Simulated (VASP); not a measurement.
The system is Sc4SiS2.

```
Sc Si S
1.0
     5.06000    0.00000    0.00000
     0.00000    5.06000    0.00000
     0.00000    0.00000    5.06000
Sc Si S
4 1 2
Direct
  0.00000 0.00000 0.00000
  0.50000 0.50000 0.00000
  0.00000 0.50000 0.50000
  0.50000 0.00000 0.50000
  0.00000 0.00000 0.50000
  0.00000 0.50000 0.00000
  0.50000 0.00000 0.00000
```

| Property | Result |
| --- | --- |
| Program | VASP 6.6.1 |
| Task | relaxation of cell and atoms |
| Functional | PBE |
| Potentials or basis | VASP PAW PBE potentials, release 64 (Sc_sv, Si, S) |
| Cutoff | 500 eV |
| k mesh | 3 × 3 × 3 |
| Occupations | gaussian, width 0.2 eV |
| Spin | no spin polarisation |

At the start: pressure 9.9 GPa; volume 18.51 Å³/atom.

Q: How do energy, volume and symmetry change on relaxing?

A: Over 3 steps the energy falls by 55.1 meV/atom and the volume is 20.45 Å³/atom (+10.5 %); space group P4/mmm (No. 123, to 0.1 Å) before and after.

The path:
| step | energy change (eV) | largest force (eV/Å) | pressure (GPa) | volume (Å³) |
| --- | --- | --- | --- | --- |
| 1 | 0.0000 | 0.0000 | 9.88 | 129.55 |
| 2 | -0.2541 | 0.0000 | -4.43 | 152.15 |
| 3 | -0.3859 | 0.0000 | -0.01 | 143.14 |

Final structure:
```xyz
7
Lattice="5.2346 0.0000 0.0000 0.0000 5.2346 0.0000 0.0000 0.0000 5.2238" Properties=species:S:1:pos:R:3 pbc="T T T"
Sc    0.0000    0.0000    0.0000
Sc    2.6173    2.6173    0.0000
Sc    0.0000    2.6173    2.6119
Sc    2.6173    0.0000    2.6119
Si    0.0000    0.0000    2.6119
S     0.0000    2.6173    0.0000
S     2.6173    0.0000    0.0000
```

Caveat: the k points lie up to 0.40 Å⁻¹ apart in the final cell.

The PBE cell relaxation behind this (7 atoms in its input) took 1.9 min on one MPI rank of Intel Xeon (Emerald Rapids). The command was `mpirun -np 1 vasp_std > vasp.out`. The host was shared with other jobs, which can slow a run.
